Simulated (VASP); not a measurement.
Write the native input for VASP 6.6.1 that does the following.

```
Task                   : single point
Functional             : PBE
Potentials or basis    : VASP PAW PBE potentials, release 64 (Ag)
Cutoff                 : 500 eV
k mesh                 : 3 × 3 × 3
Occupations            : fermi-dirac, width 0.5 eV
Spin                   : no spin polarisation
Dipole correction      : no
Further INCAR settings : ALGO = Normal; EDIFF = 1e-06; NBANDS = 102
```

The structure of Ag lies in POSCAR:

```
Ag
1.0
   -4.1575349964      4.1575349964      4.1575349964
    4.1575349964     -4.1575349964      4.1575349964
    4.1575349964      4.1575349964     -4.1575349964
Ag
16
Direct
    0.0000000000      0.0000000000      0.0000000000
    0.0000000000      0.2500000000      0.7500000000
    0.0000000000      0.5000000000      0.5000000000
    0.0000000000      0.7500000000      0.2500000000
    0.2500000000      0.0000000000      0.7500000000
    0.2500000000      0.2500000000      0.5000000000
    0.2500000000      0.5000000000      0.2500000000
    0.2500000000      0.7500000000      0.0000000000
    0.5000000000      0.0000000000      0.5000000000
    0.5000000000      0.2500000000      0.2500000000
    0.5000000000      0.5000000000      0.0000000000
    0.5000000000      0.7500000000      0.7500000000
    0.7500000000      0.0000000000      0.2500000000
    0.7500000000      0.2500000000      0.0000000000
    0.7500000000      0.5000000000      0.7500000000
    0.7500000000      0.7500000000      0.5000000000
```

One way to write it, as run:

INCAR

```
SYSTEM = Ag
  PREC = Accurate
  ENCUT = 500
  EDIFF = 1E-6
  ISMEAR = -1
  SIGMA = 0.5
  LREAL = .FALSE.
  LASPH = .TRUE.
  NELM = 120
  ALGO = Normal
  ISIF = 2
  LWAVE = .FALSE.
  LCHARG = .FALSE.
  GGA = PE
  NBANDS = 102
  GGA_COMPAT = .FALSE.
```

KPOINTS

```
regular mesh
0
G
  3 3 3
  0 0 0
```

Potentials or basis: VASP PAW PBE potentials, release 64 (Ag).

Command:

```bash
$ cat potpaw_PBE.64/Ag/POTCAR > POTCAR
$ mpirun -np 1 vasp_std > vasp.out
```

Results of the run:

* Pressure: -0.1 GPa
* Band gap on the k mesh: zero (bands 88 and 89 overlap by 1.17 eV)

Caveat: so wide a smearing shifts energies and pressures.

It took 5 min on 1 thread of Intel Xeon 8481C (shared host), peak memory 0.41 GiB.
